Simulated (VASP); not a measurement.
A run of VASP 6.6.1 is set up as follows.

File POSCAR:

```
Nb2Te
1.0
   -3.0557509957      3.0557509957      3.2504814521
    3.0557509957     -3.0557509957      3.2504814521
    3.0557509957      3.0557509957     -3.2504814521
Nb Te
4 2
Direct
    0.6599764424      0.1599764424      0.8199528848
    0.1599764424      0.3400235576      0.5000000000
    0.3400235576      0.8400235576      0.1800471152
    0.8400235576      0.6599764424      0.5000000000
    0.2500000000      0.2500000000      0.0000000000
    0.7500000000      0.7500000000      0.0000000000
```

Contents of INCAR.step1:

```
PREC = Accurate
ENCUT = 550
ISMEAR = -1
SIGMA = 0.05
LREAL = False
LASPH = True
NELM = 120
NBANDS = 41
GGA = PE
ALGO = Normal
EDIFF = 1E-5
LWAVE = True
LCHARG = False
GGA_COMPAT = False
```

Contents of INCAR.step2:

```
PREC = Accurate
ENCUT = 550
EDIFF = 1E-6
ISMEAR = -1
SIGMA = 0.05
LREAL = False
LASPH = True
NELM = 120
ALGO = Normal
ISIF = 2
LWAVE = False
LCHARG = False
METAGGA = R2SCAN
LMIXTAU = True
NBANDS = 41
ISTART = 1
GGA_COMPAT = False
```

The input KPOINTS:

```
Automatic mesh
0
Gamma
  6 6 6
```

Potentials or basis: VASP PAW PBE potentials, release 64 (Nb_sv, Te).

Launch:

```bash
$ cat potpaw_PBE.64/Nb_sv/POTCAR potpaw_PBE.64/Te/POTCAR > POTCAR
$ cp INCAR.step1 INCAR
$ mpirun -np 1 vasp_std > vasp.out
$ cp INCAR.step2 INCAR
$ mpirun -np 1 vasp_std > vasp.out
```

Task: What does it give for the pressure?

Result: -0.1 GPa.

Task: Predict the band gap on the k mesh.

Result: Zero (bands 32 and 33 overlap by 0.52 eV).

Task: Estimate the largest force.

Result: 0.004 eV/Å.

Forces in eV/Å, atoms in the order of the input:
```
Nb   0.003  0.003  0.000
Nb  -0.003  0.003  0.000
Nb  -0.003 -0.003  0.000
Nb   0.003 -0.003  0.000
Te   0.000  0.000  0.000
Te   0.000  0.000  0.000
```

Caveat: the PAW data sets were made with another functional, which shifts forces and pressure a little; spin-orbit coupling is left out, which moves the levels of the heavy elements.

Timing: the r2SCAN single point behind this (6 atoms in its input) took 18 min of wall time on one MPI rank of virtual AMD Turin. The host was shared, so the time is rough.
